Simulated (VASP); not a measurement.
NaBeH3, 5 atoms in the cell. It takes space group Pm-3m (No. 221, cubic). The conventional cell has a = 3.151 Å, b = 3.151 Å, c = 3.151 Å, α = 90.00°, β = 90.00°, γ = 90.00°. Na (site symmetry m-3m) has 12 H at 2.23 Å and 8 Be at 2.73 Å within 2.9 Å. Be (site symmetry m-3m) has 6 H at 1.58 Å within 2.1 Å. Within 2.1 Å of H (site symmetry 4/mmm) lie 2 Be at 1.58 Å. 

- Program: VASP 6.6.1
- Task: single point
- Functional: LDA
- Potentials or basis: VASP PAW LDA potentials, release 64 (Na_pv, Be, H)
- Cutoff: 600 eV
- k mesh: 6 × 6 × 6
- Occupations: gaussian, width 0.01 eV
- Spin: no spin polarisation
- Dipole correction: no
- Further INCAR settings: ALGO = Normal; EDIFF = 1e-06; NBANDS = 14

Potentials or basis: VASP PAW LDA potentials, release 64 (Na_pv, Be, H).

Launch:

```sh
$ cat potpaw_LDA.64/Na_pv/POTCAR potpaw_LDA.64/Be/POTCAR potpaw_LDA.64/H/POTCAR > POTCAR
$ mpirun -np 1 vasp_std > vasp.out
```

Hardware: 1 thread of Intel Xeon 8481C, on a shared host.

**Question.** Estimate the wall time of this run.

**Answer.** Run time: 12 s on 1 thread of Intel Xeon 8481C, on a shared host, peak memory 0.14 GiB. Counts: scf iterations 12, k points 20.
